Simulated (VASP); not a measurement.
Input of a VASP 6.6.1 run:

The input INCAR:

```
  PREC = Accurate
  ENCUT = 600
  EDIFF = 1E-6
  ISMEAR = -1
  SIGMA = 0.05
  LREAL = False
  LASPH = True
  NELM = 120
  ALGO = Normal
  ISIF = 2
  LWAVE = False
  LCHARG = False
  GGA = CA
  NBANDS = 16
  GGA_COMPAT = False
```

File KPOINTS:

```
regular mesh
0
Gamma
  12 12 12
```

Contents of POSCAR:

```
WC
1.0
    0.0000000000      2.1926840000      2.1926840000
    2.1926840000      0.0000000000      2.1926840000
    2.1926840000      2.1926840000      0.0000000000
W C
1 1
Direct
    0.0000000000      0.0000000000      0.0000000000
    0.5000000000      0.5000000000      0.5000000000
```

Potentials or basis: VASP PAW LDA potentials, release 64 (W_sv, C).

Run with:

```console
$ cat potpaw_LDA.64/W_sv/POTCAR potpaw_LDA.64/C/POTCAR > POTCAR
$ mpirun -np 1 vasp_std > vasp.out
```

**Question.** Predict the band gap on the k mesh.

**Answer.** Zero (bands 9 and 10 overlap by 3.14 eV).

**Question.** What does it give for the pressure?

**Answer.** -14.1 GPa.

Caveat: the cell stands under tension; spin-orbit coupling is left out, which moves the levels of the heavy elements.

Time and hardware: the LDA single point behind this (2 atoms in its input) took 34 s (wall time) on one MPI rank of Intel Xeon 8481C. The host was shared, so the time is rough.
